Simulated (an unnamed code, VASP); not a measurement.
**Two plane-wave programs on TiO2**

```
CELL_PARAMETERS angstrom
1.48728 0.85868 6.93469
-1.48728 0.85868 6.93469
0.00000 -1.71736 6.93469
ATOMIC_POSITIONS crystal
Ti 0.00000 0.00000 0.00000
O 0.37953 0.37953 0.37953
O 0.62047 0.62047 0.62047
```

Alike in both runs: task single point; functional r2SCAN; k mesh 10 × 10 × 10; occupations fermi-dirac, width 0.05 eV; no spin polarisation.

|  | VASP | unnamed code |
| --- | --- | --- |
| version | VASP 6.6.1 | unnamed code |
| potentials or method | VASP PAW PBE potentials, release 64 (Ti_sv, O) | unnamed-code PAW |
| plane-wave cutoff (eV) | 520 | 500 |
| valence electrons in the cell | 24 | 24 |

```csv
,VASP,unnamed code,unnamed code less VASP
gap on the k mesh at the Fermi level (eV),3.16,3.13,-0.025
least direct gap on the mesh (eV),3.36,3.33,-0.033
pressure (GPa),0.1,-0.7,-0.83
"traceless stress, the component that is largest in VASP (GPa)",-0.59,-0.12,+0.468
rms of the force components (eV/Å),0.024,0.067,+0.0432
```

VASP's potentials were made for PBE, not for r2SCAN. Atom by atom the forces differ by 0.043 eV/Å (rms over components). The functional is the same, so the differences come from potentials, cutoffs and numerics.

Run times:

|  | VASP | unnamed code |
| --- | --- | --- |
| wall time | not given | 12 s |
| run on | 1 core | 1 thread |
| processor | Intel Xeon 6975P-C (Granite Rapids) | Intel Xeon at 2.3 GHz |
| launch command | `mpirun -np 1 vasp_std > vasp.out` | `dft run input.yaml --threads 1 --pin off --max-ram 3584MiB --backend cpu --events-out ev --progress --plain --runs-dir out` |

Each run was timed once on a shared host, so it is rough. A time includes anything else that the run computed. The unnamed code was a development build.
